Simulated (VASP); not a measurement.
# Al6CuN6 in VASP: single point with PBEsol

Aim: the single point of Al6CuN6 with PBEsol.

Everything below comes from runs of VASP 6.6.1. Logs are shortened: lines on timing, memory, paths and dates and some standing lists are left out, and cuts for length are marked.

### 1 The cell of the first run

The cell holds a slab with vacuum, 13 atoms: a = 5.388 Å, b = 5.870 Å, c = 16.283 Å, α = 90.00°, β = 90.00°, γ = 117.32°.

### 2 Single point, PBEsol, collinear spin

Contents of INCAR:

```
SYSTEM = Al6CuN6
ALGO = Normal ; EDIFF = 1E-7
ENCUT = 520 ; GGA = PS
ISIF = 2 ; ISMEAR = -1
ISPIN = 2 ; LASPH = .TRUE.
LCHARG = .FALSE. ; LMAXMIX = 4
LORBIT = 11 ; LREAL = .FALSE.
LWAVE = .FALSE. ; MAGMOM = 0 0 0 0 0 0 0 0 0 0 0 0 1
NBANDS = 46 ; NELM = 150
PREC = Accurate ; SIGMA = 0.05
```

Contents of KPOINTS:

```
k-points
0
G
  2 2 1
  0 0 0
```

Contents of POSCAR:

```
Al6CuN6
1.0
    5.3884100000      0.0000000000      0.0000000000
   -2.6942050000      5.2153680000      0.0000000000
    0.0000000000      0.0000000000     16.2833720000
Al N Cu
6 6 1
Direct
    0.3333333000      0.0000000000      0.0614123000
    0.3584044199      0.5463314407      0.0947151596
    0.8315708462      0.0858691055      0.1297324454
    0.9364549735      0.6342551709      0.1722116111
    0.3815387099      0.1736618249      0.2387192410
    0.4541665972      0.7071716320      0.2611923237
    0.1135827719      0.6608822248      0.0671825722
    0.2063476342      0.2046829426      0.1075136493
    0.6605904870      0.7423600839      0.1601570235
    0.7424613729      0.2827787886      0.1987136160
    0.2059999493      0.8292827849      0.2471578091
    0.3461158513      0.3987917060      0.3071997010
    0.9736462754      0.2887430415      0.2860704054
```

Potentials or basis: VASP PAW PBE potentials, release 64 (Al, N, Cu).

Started as:

```sh
cat potpaw_PBE.64/Al/POTCAR potpaw_PBE.64/N/POTCAR potpaw_PBE.64/Cu/POTCAR > POTCAR
mpirun -np 1 vasp_std > vasp.out
```

OUTCAR:

```text
SYSTEM = Al6CuN6
   EDIFF = 1E-7
   ENCUT = 520
   GGA = PS
   ISIF = 2
   ISMEAR = -1
   ISPIN = 2
   LASPH = .TRUE.
   LORBIT = 11
   LREAL = .FALSE.
   NELM = 150
   PREC = Accurate

 ion  position               nearest neighbor table
   1  0.333  0.000  0.061-   7 1.79   8 1.80   3 2.73   2 2.78   4 2.87   5 3.03   3 3.17   2 3.19

   2  0.358  0.546  0.095-   7 1.79   8 1.80   9 1.84   1 2.78   6 2.84   4 2.85   3 2.94   3 3.07
                             4 3.18   1 3.19   5 3.25
   3  0.832  0.086  0.130-  10 1.83   8 1.84   9 1.86   1 2.73  13 2.77   2 2.94   4 3.03   2 3.07
                             4 3.08   6 3.08   1 3.17   5 3.23   5 3.29
   4  0.936  0.634  0.172-  11 1.84   9 1.88  10 1.89   7 1.93  13 2.82   2 2.85   1 2.87   6 2.99
                             3 3.03   3 3.08   5 3.16   5 3.16   6 3.17   2 3.18
   5  0.382  0.174  0.239-  11 1.80  12 1.80  10 1.86   8 2.38  13 2.69   6 2.96   6 3.00   1 3.03
                            13 3.04   4 3.16   4 3.16   3 3.23   2 3.25   3 3.29
   6  0.454  0.707  0.261-  12 1.79  11 1.80   9 1.94  13 2.66   2 2.84   5 2.96   4 2.99   5 3.00
                             3 3.08   4 3.17
   7  0.114  0.661  0.067-   2 1.79   1 1.79   4 1.93
   8  0.206  0.205  0.108-   2 1.80   1 1.80   3 1.84   5 2.38
   9  0.661  0.742  0.160-   2 1.84   3 1.86   4 1.88   6 1.94
  10  0.742  0.283  0.199-   3 1.83   5 1.86  13 1.88   4 1.89
  11  0.206  0.829  0.247-   6 1.80   5 1.80   4 1.84
  12  0.346  0.399  0.307-   6 1.79   5 1.80  13 1.84
  13  0.974  0.289  0.286-  12 1.84  10 1.88   6 2.66   5 2.69   3 2.77   4 2.82   5 3.04

  LATTYP: Found a base centered orthorhombic cell.
 ALAT       =     5.3884100000
 B/A-ratio  =     1.9357725192
 C/A-ratio  =     3.0219252061

  Lattice vectors:

 A1 = (   2.6942050000,  -5.2153680000,   0.0000000000)
 A2 = (   2.6942050000,   5.2153680000,   0.0000000000)
 A3 = (   0.0000000000,   0.0000000000,  16.2833720000)

Analysis of symmetry for initial positions (statically):
=====================================================================
 Subroutine PRICEL returns:
 Original cell was already a primitive cell.

 Routine SETGRP: Setting up the symmetry group for a
 base centered orthorhombic supercell.

 Subroutine GETGRP returns: Found  1 space group operations
 (whereof  1 operations were pure point group operations)
 out of a pool of  8 trial point group operations.

The static configuration has the point symmetry C_1 .

Analysis of symmetry for dynamics (positions and initial velocities):
=====================================================================
 Subroutine PRICEL returns:
 Original cell was already a primitive cell.

 Routine SETGRP: Setting up the symmetry group for a
 base centered orthorhombic supercell.

 Subroutine GETGRP returns: Found  1 space group operations
 (whereof  1 operations were pure point group operations)
 out of a pool of  8 trial point group operations.

The dynamic configuration has the point symmetry C_1 .

Analysis of structural, dynamic, and magnetic symmetry:
=====================================================================
 Subroutine PRICEL returns:
 Original cell was already a primitive cell.

 Routine SETGRP: Setting up the symmetry group for a
 base centered orthorhombic supercell.

 Subroutine GETGRP returns: Found  1 space group operations
 (whereof  1 operations were pure point group operations)
 out of a pool of  8 trial point group operations.

The overall configuration has the point symmetry C_1 .

 Subroutine INISYM returns: Found  1 space group operations
 (whereof  1 operations are pure point group operations),
 and found     1 'primitive' translations

----------------------------------------------------------------------------------------

                                     Primitive cell

  volume of cell :     457.6041

  direct lattice vectors                    reciprocal lattice vectors
     5.388410000  0.000000000  0.000000000     0.185583502  0.095870512  0.000000000
    -2.694205000  5.215368000  0.000000000     0.000000000  0.191741024  0.000000000
     0.000000000  0.000000000 16.283372000     0.000000000  0.000000000  0.061412341

  length of vectors
[... 84 lines left out ...]
   LREAL  =      F    real-space projection
   EDIFFG = 0.1E-05   stopping-criterion for IOM
   NSW    =      0    number of steps for IOM
   IBRION =     -1    ionic relax: 0-MD 1-quasi-New 2-CG
   NFREE  =      0    steps in history (QN), initial steepest desc. (CG)
   ISIF   =      2    stress and relaxation
   ISYM   =      2    0-nonsym 1-usesym 2-fastsym
   POTIM  = 0.5000    time-step for ionic-motion
   TEBEG  =    0.0;   TEEND  =   0.0 temperature during run
   PSTRESS=    0.0 pullay stress
   NELECT =      59.0000    total number of electrons
   NUPDOWN=      -1.0000    fix difference up-down
   EMIN   =  10.00;   EMAX   =-10.00  energy-range for DOS
   EFERMI =   0.00;   METHOD = LEGACY
   ISMEAR =    -1;   SIGMA  =   0.05  broadening in eV -4-tet -1-fermi 0-gaus
   EFERMI_NEDOS =   21; number of points for ismear=-14 and -15
   IALGO  =     38    algorithm
   IMIX   =      4    mixing-type and parameters
     AMIX     =   0.40;   BMIX     =  1.00
     AMIX_MAG =   1.60;   BMIX_MAG =  1.00
  volume/ion in A,a.u.               =      35.20       237.54
  Fermi-wavevector in a.u.,A,eV,Ry     =   0.827044  1.562887  9.306419  0.684003
  Thomas-Fermi vector in A             =   1.939181
   LORBIT       =     11    0 simple, 1 ext, 2 COOP (PROOUT), +10 PAW based schemes
   GGA     = PS    functional components
   LHFCALC =     F    Hartree Fock is set to
   AEXX    =    0.0000 exact exchange contribution
   IVDW    =     0    specifies the selected vdW correction
   LEPSILON=     F    determine dielectric tensor
   LRPA    =     F    only Hartree local field effects (RPA)
 spin polarized calculation
  energy-cutoff  :      520.00
  volume of cell :      457.60
 maximum number of plane-waves:     12348
   NGX = 21   NGY = 21   NGZ = 61

 number of electron      58.9999994 magnetization       0.4975799

 Free energy of the ion-electron system (eV)
  ---------------------------------------------------
  ext. energy  EPLUGINS =         0.00000000
  ---------------------------------------------------
  free energy    TOTEN  =       -86.60363746 eV

  energy without entropy =      -86.58435703  energy(sigma->0) =      -86.59399724

 E-fermi :  -1.1959     XC(G=0):  -4.4274

 val. band max:       -1.2655857187   @ k =   0.5000   0.5000   0.0000
 cond. band min:      -1.1368320733   @ k =   0.5000  -0.0000   0.0000
 fundamental gap:      0.1287536454
 Fermi energy:        -1.1959237609

 spin component 1

 k-point     1 :       0.0000    0.0000    0.0000
  band No.  band energies     occupation
      1     -17.2170      1.00000
      2     -15.7785      1.00000
      3     -15.6225      1.00000
      4     -15.0815      1.00000
      5     -14.6947      1.00000
      6     -14.1688      1.00000
[... 165 lines left out ...]
     40       4.7764      0.00000
     41       5.1533      0.00000
 Fermi energy:        -1.1959237609

 spin component 2

 k-point     1 :       0.0000    0.0000    0.0000
  band No.  band energies     occupation
      1     -17.1780      1.00000
      2     -15.7342      1.00000
      3     -15.5907      1.00000
      4     -14.9633      1.00000
      5     -14.7272      1.00000
      6     -14.2082      1.00000
[... 165 lines left out ...]
     40       4.8800      0.00000
     41       5.1864      0.00000
 [bands above 41 left out]

------------------------ aborting loop because EDIFF is reached ----------------------------------------

  FORCE on cell =-STRESS in cart. coord.  units (eV):
  Direction    XX          YY          ZZ          XY          YZ          ZX
  --------------------------------------------------------------------------------------
  -------------------------------------------------------------------------------------
  Total        5.2912144      6.3217484     -0.0562626     -2.8817104      0.0230827      0.0392695
  in kB       18.5257589     22.1338953     -0.1969883    -10.0895309      0.0808179      0.1374914
  external PRESSURE =      13.4875553 kB  Pullay stress =       0.0000000 kB

 VOLUME and BASIS-vectors are now :
 -----------------------------------------------------------------------------
  energy-cutoff  :      520.00
  volume of cell :      457.60
      direct lattice vectors                 reciprocal lattice vectors
     5.388410000  0.000000000  0.000000000     0.185583502  0.095870512  0.000000000
    -2.694205000  5.215368000  0.000000000     0.000000000  0.191741024  0.000000000
     0.000000000  0.000000000 16.283372000     0.000000000  0.000000000  0.061412341

 POSITION                                       TOTAL-FORCE (eV/Angst)
 -----------------------------------------------------------------------------------
      1.79614      0.00000      1.00000        -0.014342      0.014354      0.004462
      0.45930      2.84932      1.54228         0.008017      0.001112      0.012767
      4.24950      0.44784      2.11248         0.031414     -0.001255     -0.012449
      3.33719      3.30787      2.80419        -0.012645      0.005419     -0.013022
      1.58801      0.90571      3.88715        -0.002862      0.021415     -0.042956
      0.54197      3.68816      4.25309         0.024080     -0.013352     -0.032248
     -1.16852      3.44674      1.09396        -0.027453     -0.021646     -0.000619
      0.56043      1.06750      1.75068         0.019157      0.001993      0.004289
      1.55946      3.87168      2.60790         0.012380     -0.001801      0.008857
      3.23882      1.47480      3.23573        -0.019188     -0.001519     -0.024130
     -1.12425      4.32501      4.02456        -0.019464     -0.018898      0.009286
      0.79059      2.07985      5.00225         0.050657      0.025435      0.043093
      4.46847      1.50590      4.65819        -0.049752     -0.011258      0.042671
 -----------------------------------------------------------------------------------
    total drift:                               -0.001208     -0.000303      0.000667

  FREE ENERGIE OF THE ION-ELECTRON SYSTEM (eV)
  ---------------------------------------------------
  free  energy   TOTEN  =       -86.6036374576 eV

  energy  without entropy=      -86.5843570279  energy(sigma->0) =      -86.59399724

 total charge

# of ion       s       p       d       tot
------------------------------------------
    1        0.433   0.399   0.000   0.832
    2        0.403   0.446   0.000   0.849
    3        0.388   0.436   0.000   0.824
    4        0.371   0.446   0.000   0.816
    5        0.382   0.439   0.000   0.821
    6        0.396   0.424   0.000   0.820
    7        1.248   2.521   0.000   3.769
    8        1.238   2.594   0.000   3.832
    9        1.232   2.617   0.000   3.850
   10        1.236   2.581   0.000   3.817
   11        1.235   2.575   0.000   3.810
   12        1.243   2.487   0.000   3.730
   13        0.497   0.389   9.195  10.081
--------------------------------------------------
tot         10.301  18.353   9.195  37.849

 magnetization (x)

# of ion       s       p       d       tot
------------------------------------------
    1        0.026   0.048   0.000   0.074
    2       -0.001  -0.001   0.000  -0.002
    3        0.003   0.020   0.000   0.023
    4        0.000   0.002   0.000   0.003
    5        0.001  -0.001   0.000   0.000
    6       -0.000   0.000   0.000  -0.000
    7        0.002   0.077   0.000   0.079
    8        0.002   0.025   0.000   0.027
    9        0.000   0.020   0.000   0.020
   10        0.000   0.019   0.000   0.020
   11       -0.000  -0.002   0.000  -0.003
   12       -0.003  -0.050   0.000  -0.053
   13        0.003  -0.000  -0.075  -0.072
--------------------------------------------------
tot          0.033   0.157  -0.075   0.116
```

Run time: 11 min. Hardware: 1 thread of Intel Xeon Platinum 8259CL at 2.50GHz (Skylake/Cascade Lake), shared host; peak memory 0.77 GiB.

What came out:

```yaml
Free_energy: -86.6036 eV
Largest_force: 0.071 eV/Å
Net_moment: 0.50 μB per cell
Site_moments: Al +0.07, -0.00, +0.02, +0.00 (each value once); N +0.08, +0.03, +0.02, -0.00, -0.05 (each value once); Cu -0.07 μB
Valence_electrons_inside_the_program's_atomic_spheres: Al 0.83, 0.85, 0.82 (each value once); N 3.77, 3.83, 3.85, 3.82, 3.81, 3.73; Cu 10.08
```

Forces on the atoms (eV/Å):
```
Al  -0.014  0.014  0.004
Al   0.008  0.001  0.013
Al   0.031 -0.001 -0.012
Al  -0.013  0.005 -0.013
Al  -0.003  0.021 -0.043
Al   0.024 -0.013 -0.032
N   -0.027 -0.022 -0.001
N    0.019  0.002  0.004
N    0.012 -0.002  0.009
N   -0.019 -0.002 -0.024
N   -0.019 -0.019  0.009
N    0.051  0.025  0.043
Cu  -0.050 -0.011  0.043
```

Levels at points of the mesh, in eV from the Fermi level:
Spin up:
```tsv
k point	band 28	band 29	band 30	band 31	band 32	band 33
(0.00, 0.00, 0.00)	-0.91	-0.64	-0.28	1.67	2.06	2.99
(0.50, 0.00, 0.00)	-0.65	-0.35	0.06	2.18	2.32	2.80
(0.50, 0.50, 0.00)	-0.63	-0.49	-0.07	1.71	2.29	2.93
(0.00, 0.50, 0.00)	-0.59	-0.42	-0.16	1.84	2.53	2.58
```
Spin down:
| k point | band 26 | band 27 | band 28 | band 29 | band 30 | band 31 | band 32 | band 33 |
| --- | --- | --- | --- | --- | --- | --- | --- | --- |
| (0.00, 0.00, 0.00) | -1.20 | -1.01 | -0.66 | -0.59 | -0.34 | 1.76 | 2.31 | 3.09 |
| (0.50, 0.00, 0.00) | -1.32 | -0.98 | -0.63 | -0.18 | 0.41 | 2.24 | 2.61 | 2.85 |
| (0.50, 0.50, 0.00) | -1.17 | -0.99 | -0.62 | -0.28 | 0.17 | 1.76 | 2.43 | 3.21 |
| (0.00, 0.50, 0.00) | -1.40 | -0.84 | -0.60 | -0.40 | 0.34 | 1.97 | 2.59 | 2.83 |

Caveat: the k points lie up to 0.66 Å⁻¹ apart; there is no dipole correction, which matters where the two faces differ; the PAW data sets were made with another functional, which shifts forces and pressure a little. With open d or f shells a metallic result of PBEsol can be an artefact of self-interaction; +U or a hybrid may open a gap.
